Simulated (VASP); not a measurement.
Crystal: HoAs3Pd.

```
Ho As Pd
1.0
     5.01880    0.00000    0.00000
     0.00000    5.01880    0.00000
     0.00000    0.00000    5.01880
Ho As Pd
1 3 1
Direct
  0.50000 0.50000 0.50000
  0.50000 0.00000 0.00000
  0.00000 0.50000 0.00000
  0.00000 0.00000 0.50000
  0.00000 0.00000 0.00000
```

The cell was generated, and may not be a known phase.

- Program: VASP 6.6.1
- Task: relaxation of cell and atoms
- Functional: PBE
- Potentials or basis: VASP PAW PBE potentials, release 64 (Ho, As, Pd)
- Cutoff: 690 eV
- k mesh: 4 × 4 × 4
- Occupations: gaussian, width 0.1 eV
- Spin: no spin polarisation

At the start: pressure -4.0 GPa; volume 25.28 Å³/atom.

Task: How do energy, volume and symmetry change on relaxing?

Result: Over 3 steps the energy falls by 20.5 meV/atom and the volume is 23.72 Å³/atom (-6.2 %); space group Pm-3m (No. 221, to 0.1 Å) before and after.

Step by step:
| step | energy change (eV) | largest force (eV/Å) | pressure (GPa) | volume (Å³) |
| --- | --- | --- | --- | --- |
| 1 | 0.0000 | 0.0000 | -3.96 | 126.42 |
| 2 | -0.0815 | 0.0000 | 2.13 | 115.33 |
| 3 | -0.1026 | 0.0000 | 0.01 | 118.59 |

Final structure:
```
Ho As Pd
1.0
     4.91299    0.00000    0.00000
     0.00000    4.91299    0.00000
     0.00000    0.00000    4.91299
Ho As Pd
1 3 1
Direct
  0.50000 0.50000 0.50000
  0.50000 0.00000 0.00000
  0.00000 0.50000 0.00000
  0.00000 0.00000 0.50000
  0.00000 0.00000 0.00000
```

Caveat: semilocal functionals describe open f shells poorly, which spoils levels, moments and volumes.

Run time: the PBE cell relaxation behind this (5 atoms in its input) took 16 min of wall time on 4 MPI ranks of Intel Xeon Platinum 8375C (Ice Lake). Launch command: `mpirun -np 4 vasp_std > vasp.out`. The host was shared with other jobs.
